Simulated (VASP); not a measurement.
# PdCl4 (Cmmm) in VASP: further runs

PdCl4 is run at these levels: PBE; tasks: single point.

All numbers are computed with VASP 6.6.1; they aren't measurements. Logs are shortened: lines on timing, memory, paths and dates and some standing lists are left out, and cuts for length are marked.

## (1) The cell of the first run

Symmetry: Cmmm, No. 65, orthorhombic system. Conventional cell: a = 8.274 Å, b = 8.725 Å, c = 3.578 Å, α = 90.00°, β = 90.00°, γ = 90.00°. Within 3.1 Å of Pd (site symmetry mmm) lie 6 Cl at 2.32 to 2.39 Å. Cl (site symmetry m2m) has 2 Pd at 2.39 Å and 1 Cl at 3.16 Å within 3.2 Å. Cl (site symmetry 2mm) has 1 Pd at 2.32 Å within 3.1 Å.

The cell was generated, and may not be a known phase.

## (2) Single point, PBE, collinear spin

INCAR reads:

```
ALGO = Normal
EDIFF = 1E-6
ENCUT = 520
GGA = PE
ISIF = 2
ISMEAR = 0
ISPIN = 2
LASPH = T
LCHARG = T
LELF = T
LMAXMIX = 4
LORBIT = 11
LREAL = F
LVHAR = T
LWAVE = F
MAGMOM = 1 0 0 0 0
NBANDS = 31
NELM = 150
PREC = Accurate
SIGMA = 0.1
```

KPOINTS reads:

```
k-points
0
Gamma
  4 4 6
```

POSCAR reads:

```
PdCl4
1.0
    4.1370703551     -4.3625746325      0.0000000000
    4.1370703551      4.3625746325      0.0000000000
    0.0000000000      0.0000000000      3.5776314604
Pd Cl
1 4
Direct
    0.0000000000      0.0000000000      0.0000000000
    0.8187542765      0.1812457235      0.5000000000
    0.1812457235      0.8187542765      0.5000000000
    0.2808986261      0.2808986261      0.0000000000
    0.7191013739      0.7191013739      0.0000000000
```

Potentials or basis: VASP PAW PBE potentials, release 64 (Pd, Cl).

Launch:

```bash
cat potpaw_PBE.64/Pd/POTCAR potpaw_PBE.64/Cl/POTCAR > POTCAR
mpirun -np 1 vasp_std > vasp.out
```

OUTCAR:

```text
EDIFF = 1E-6
   ENCUT = 520
   GGA = PE
   ISIF = 2
   ISMEAR = 0
   ISPIN = 2
   LASPH = T
   LORBIT = 11
   LREAL = F
   NELM = 150
   PREC = Accurate

 ion  position               nearest neighbor table
   1  0.000  0.000  0.000-   4 2.32   5 2.32   2 2.39   3 2.39   2 2.39   3 2.39
   2  0.819  0.181  0.500-   1 2.39   1 2.39
   3  0.181  0.819  0.500-   1 2.39   1 2.39
   4  0.281  0.281  0.000-   1 2.32
   5  0.719  0.719  0.000-   1 2.32

  LATTYP: Found a base centered orthorhombic cell.
 ALAT       =     8.2741407102
 B/A-ratio  =     1.0545082046
 C/A-ratio  =     0.4323870702

  Lattice vectors:

 A1 = (   4.1370703551,  -4.3625746325,   0.0000000000)
 A2 = (   4.1370703551,   4.3625746325,   0.0000000000)
 A3 = (   0.0000000000,   0.0000000000,   3.5776314604)

Analysis of symmetry for initial positions (statically):
=====================================================================
 Subroutine PRICEL returns:
 Original cell was already a primitive cell.

 Routine SETGRP: Setting up the symmetry group for a
 base centered orthorhombic supercell.

 Subroutine GETGRP returns: Found  8 space group operations
 (whereof  8 operations were pure point group operations)
 out of a pool of  8 trial point group operations.

The static configuration has the point symmetry D_2h.

Analysis of symmetry for dynamics (positions and initial velocities):
=====================================================================
 Subroutine PRICEL returns:
 Original cell was already a primitive cell.

 Routine SETGRP: Setting up the symmetry group for a
 base centered orthorhombic supercell.

 Subroutine GETGRP returns: Found  8 space group operations
 (whereof  8 operations were pure point group operations)
 out of a pool of  8 trial point group operations.

The dynamic configuration has the point symmetry D_2h.

Analysis of structural, dynamic, and magnetic symmetry:
=====================================================================
 Subroutine PRICEL returns:
 Original cell was already a primitive cell.

 Routine SETGRP: Setting up the symmetry group for a
 base centered orthorhombic supercell.

 Subroutine GETGRP returns: Found  8 space group operations
 (whereof  8 operations were pure point group operations)
 out of a pool of  8 trial point group operations.

The overall configuration has the point symmetry D_2h.

 Subroutine INISYM returns: Found  8 space group operations
 (whereof  8 operations are pure point group operations),
 and found     1 'primitive' translations

----------------------------------------------------------------------------------------

                                     Primitive cell

  volume of cell :     129.1402

  direct lattice vectors                    reciprocal lattice vectors
     4.137070355 -4.362574633  0.000000000     0.120858472 -0.114611220  0.000000000
     4.137070355  4.362574633  0.000000000     0.120858472  0.114611220  0.000000000
     0.000000000  0.000000000  3.577631460     0.000000000  0.000000000  0.279514537

  length of vectors
     6.012271496  6.012271496  3.577631460     0.166560805  0.166560805  0.279514537

  position of ions in fractional coordinates (direct lattice)
     0.000000000  0.000000000  0.000000000
     0.818754277  0.181245723  0.500000000
     0.181245723  0.818754277  0.500000000
     0.280898626  0.280898626  0.000000000
     0.719101374  0.719101374  0.000000000

  ion indices of the primitive-cell ions
   primitive index   ion index
                 1           1
                 2           2
                 3           3
                 4           4
                 5           5

----------------------------------------------------------------------------------------

 KPOINTS: k-points

Automatic generation of k-mesh.
 Grid dimensions read from file:
 generate k-points for:    4    4    6

 Generating k-lattice:

  Cartesian coordinates                     Fractional coordinates (reciprocal lattice)
     0.030214618 -0.028652805  0.000000000     0.250000000  0.000000000  0.000000000
     0.030214618  0.028652805  0.000000000     0.000000000  0.250000000  0.000000000
     0.000000000  0.000000000  0.046585756     0.000000000  0.000000000  0.166666667

  Length of vectors
     0.041640201  0.041640201  0.046585756

  Shift w.r.t. Gamma in fractional coordinates (k-lattice)
     0.000000000  0.000000000  0.000000000

 Subroutine IBZKPT returns following result:
 ===========================================

 Found     28 irreducible k-points:

 Following reciprocal coordinates:
            Coordinates               Weight
  0.000000  0.000000  0.000000      1.000000
  0.250000  0.000000  0.000000      4.000000
  0.500000  0.000000  0.000000      2.000000
  0.250000  0.250000  0.000000      2.000000
  0.500000  0.250000  0.000000      4.000000
 -0.250000  0.250000  0.000000      2.000000
[... 16 lines left out ...]
  0.250000  0.000000  0.500000      4.000000
  0.500000  0.000000  0.500000      2.000000
 [... further k-points ...]
   k-points           NKPTS =     28   k-points in BZ     NKDIM =     28   number of bands    NBANDS=     31
   number of dos      NEDOS =    301   number of ions     NIONS =      5
   total plane-waves  NPLWV =  64512
   dimension x,y,z NGX =    48 NGY =   48 NGZ =   28
   dimension x,y,z NGXF=    96 NGYF=   96 NGZF=   56
   ions per type =               1   4
   NGX,Y,Z   is equivalent  to a cutoff of  13.27, 13.27, 13.01 a.u.
   NGXF,Y,Z  is equivalent  to a cutoff of  26.55, 26.55, 26.02 a.u.
 SYSTEM =  unknown system
   PREC   = accura    normal or accurate (medium, high low for compatibility)
   ISTART =      0    job   : 0-new  1-cont  2-samecut
   ICHARG =      2    charge: 1-file 2-atom 10-const
   ISPIN  =      2    spin polarized calculation?
   LNONCOLLINEAR =      F non collinear calculations
   LSORBIT =      F    spin-orbit coupling
   LASPH  =      T    aspherical Exc in radial PAW
   ENCUT  =  520.0 eV  38.22 Ry    6.18 a.u.  11.18 11.18  6.65*2*pi/ulx,y,z
   NELM   =    150;   NELMIN=  2; NELMDL= -5     # of ELM steps
   EDIFF  = 0.1E-05   stopping-criterion for ELM
   LREAL  =      F    real-space projection
   EDIFFG = 0.1E-04   stopping-criterion for IOM
   NSW    =      0    number of steps for IOM
   IBRION =     -1    ionic relax: 0-MD 1-quasi-New 2-CG
   NFREE  =      0    steps in history (QN), initial steepest desc. (CG)
   ISIF   =      2    stress and relaxation
   ISYM   =      2    0-nonsym 1-usesym 2-fastsym
   POTIM  = 0.5000    time-step for ionic-motion
   TEBEG  =    0.0;   TEEND  =   0.0 temperature during run
   PSTRESS=    0.0 pullay stress
   NELECT =      38.0000    total number of electrons
   NUPDOWN=      -1.0000    fix difference up-down
   EMIN   =  10.00;   EMAX   =-10.00  energy-range for DOS
   EFERMI =   0.00;   METHOD = LEGACY
   ISMEAR =     0;   SIGMA  =   0.10  broadening in eV -4-tet -1-fermi 0-gaus
   EFERMI_NEDOS =   21; number of points for ismear=-14 and -15
   IALGO  =     38    algorithm
   IMIX   =      4    mixing-type and parameters
     AMIX     =   0.40;   BMIX     =  1.00
     AMIX_MAG =   1.60;   BMIX_MAG =  1.00
  volume/ion in A,a.u.               =      25.83       174.30
  Fermi-wavevector in a.u.,A,eV,Ry     =   1.088886  2.057695 16.132044  1.185672
  Thomas-Fermi vector in A             =   2.225077
   LORBIT       =     11    0 simple, 1 ext, 2 COOP (PROOUT), +10 PAW based schemes
   GGA     = PE    functional components
   LHFCALC =     F    Hartree Fock is set to
   AEXX    =    0.0000 exact exchange contribution
   IVDW    =     0    specifies the selected vdW correction
   LEPSILON=     F    determine dielectric tensor
   LRPA    =     F    only Hartree local field effects (RPA)
 spin polarized calculation
 Gauss-broadening in eV      SIGMA  =   0.10
  energy-cutoff  :      520.00
  volume of cell :      129.14
 maximum number of plane-waves:      3500
 NGX is ok and might be reduce to    48

 number of electron      38.0000002 magnetization      -0.0203909

 number of electron      38.0000002 magnetization       0.0108955

 Free energy of the ion-electron system (eV)
  ---------------------------------------------------
  ext. energy  EPLUGINS =         0.00000000
  ---------------------------------------------------
  free energy    TOTEN  =       -13.84996963 eV

  energy without entropy =      -13.82601814  energy(sigma->0) =      -13.83799388

 E-fermi :   0.8847     XC(G=0):  -8.4357

 val. band max:        0.8833895067   @ k =   0.5000   0.2500   0.0000
 cond. band min:       0.8907084863   @ k =   0.2500   0.0000   0.0000
 fundamental gap:      0.0073189796
 Fermi energy:         0.8847357241

 spin component 1

 k-point     1 :       0.0000    0.0000    0.0000
  band No.  band energies     occupation
      1     -14.7255      1.00000
      2     -13.9994      1.00000
      3     -12.7786      1.00000
      4     -12.5913      1.00000
      5      -4.9287      1.00000
      6      -4.8933      1.00000
[... 805 lines left out ...]
     30      12.1598      0.00000
     31      12.3569      0.00000

 [... further k-points ...]

 spin component 2

 k-point     1 :       0.0000    0.0000    0.0000
  band No.  band energies     occupation
      1     -14.7230      1.00000
      2     -13.9966      1.00000
      3     -12.7779      1.00000
      4     -12.5908      1.00000
      5      -4.9230      1.00000
      6      -4.8908      1.00000
[... 805 lines left out ...]
     30      12.1607      0.00000
     31      12.3572      0.00000

 [... further k-points ...]

------------------------ aborting loop because EDIFF is reached ----------------------------------------

  FORCE on cell =-STRESS in cart. coord.  units (eV):
  Direction    XX          YY          ZZ          XY          YZ          ZX
  --------------------------------------------------------------------------------------
  -------------------------------------------------------------------------------------
  Total       -0.2424358     -0.0357220     -0.5202360     -0.0000000      0.0000000      0.0000000
  in kB       -3.0077793     -0.4431845     -6.4543072     -0.0000000      0.0000000      0.0000000
  external PRESSURE =      -3.3017570 kB  Pullay stress =       0.0000000 kB

 VOLUME and BASIS-vectors are now :
 -----------------------------------------------------------------------------
  energy-cutoff  :      520.00
  volume of cell :      129.14
      direct lattice vectors                 reciprocal lattice vectors
     4.137070355 -4.362574633  0.000000000     0.120858472 -0.114611220  0.000000000
     4.137070355  4.362574633  0.000000000     0.120858472  0.114611220  0.000000000
     0.000000000  0.000000000  3.577631460     0.000000000  0.000000000  0.279514537

 POSITION                                       TOTAL-FORCE (eV/Angst)
 -----------------------------------------------------------------------------------
      0.00000      0.00000      0.00000         0.000000      0.000000      0.000000
      4.13707     -2.78118      1.78882         0.000000     -0.039812      0.000000
      4.13707      2.78118      1.78882         0.000000      0.039812     -0.000000
      2.32419      0.00000      0.00000         0.021615      0.000000      0.000000
      5.94995      0.00000      0.00000        -0.021615      0.000000     -0.000000
 -----------------------------------------------------------------------------------
    total drift:                                0.000000     -0.000000      0.000000

  FREE ENERGIE OF THE ION-ELECTRON SYSTEM (eV)
  ---------------------------------------------------
  free  energy   TOTEN  =       -13.8499696312 eV

  energy  without entropy=      -13.8260181386  energy(sigma->0) =      -13.83799388

 total charge

# of ion       s       p       d       tot
------------------------------------------
    1        0.448   0.641   8.229   9.318
    2        1.618   3.393   0.000   5.011
    3        1.618   3.393   0.000   5.011
    4        1.611   3.435   0.000   5.046
    5        1.611   3.435   0.000   5.046
--------------------------------------------------
tot          6.906  14.296   8.229  29.431

 magnetization (x)

# of ion       s       p       d       tot
------------------------------------------
    1       -0.000  -0.000   0.005   0.005
    2        0.000   0.002   0.000   0.002
    3        0.000   0.002   0.000   0.002
    4        0.000   0.000   0.000   0.000
    5        0.000   0.000   0.000   0.000
--------------------------------------------------
tot          0.000   0.004   0.005   0.009
```

Run time: 5 min. Hardware: 1 thread of Intel Xeon 6975P-C (Granite Rapids), shared host; peak memory 0.37 GiB.

Results:

- Free energy: -13.8500 eV
- Pressure: -0.3 GPa
- Largest force: 0.040 eV/Å
- Band gap on the k mesh: zero (filled and empty bands overlap)
- Net moment: 0.01 μB per cell
- Valence electrons inside the program's atomic spheres: Pd 9.32; Cl 5.01, 5.05 (each value once)

Forces in eV/Å, atoms in the order of the input:
```
Pd   0.000  0.000  0.000
Cl   0.000 -0.040  0.000
Cl   0.000  0.040  0.000
Cl   0.022  0.000  0.000
Cl  -0.022  0.000  0.000
```

Stress tensor (GPa, compression positive):
```
-0.30  0.00  0.00
 0.00 -0.04  0.00
 0.00  0.00 -0.65
```

(Part 1 of 2 ends here.)

The gap in the log of VASP goes by the Fermi energy; the results here count the filled bands.